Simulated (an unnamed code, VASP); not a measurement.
**One calculation of Br, two programs**

```xyz
4
Lattice="5.4228 -2.4197 0.0000 5.4228 2.4197 0.0000 0.0000 0.0000 9.2033" Properties=species:S:1:pos:R:3 pbc="T T T"
Br    5.4228   -1.8228    1.0528
Br    5.4228   -0.5968    5.6545
Br    5.4228    1.8228    8.1505
Br    5.4228    0.5968    3.5488
```

Alike in both runs: task single point; functional revPBE; k mesh 7 × 7 × 4; occupations fermi-dirac, width 0.05 eV; no spin polarisation.

|  | VASP | unnamed code |
| --- | --- | --- |
| version | VASP 6.6.1 | unnamed code |
| potentials or method | VASP PAW PBE potentials, release 64 (Br) | plane waves (420 eV) with PAW, scalar-relativistic |
| plane-wave cutoff (eV) | 520 | 420 |
| valence electrons in the cell | 28 | 28 |

VASP gave:

| Quantity | Value |
| --- | --- |
| pressure (GPa) | -0.9 |
| traceless stress, the component that is largest in VASP (GPa) | -1.02 |

**Question.** Estimate the unnamed code's values.

**Answer.** Pressure (GPa): -0.9; traceless stress, the component that is largest in VASP (GPa): -1.03.

VASP's potentials were made for PBE, not for revPBE. With one functional, cell and mesh, what is left measures potentials, basis and numerics.
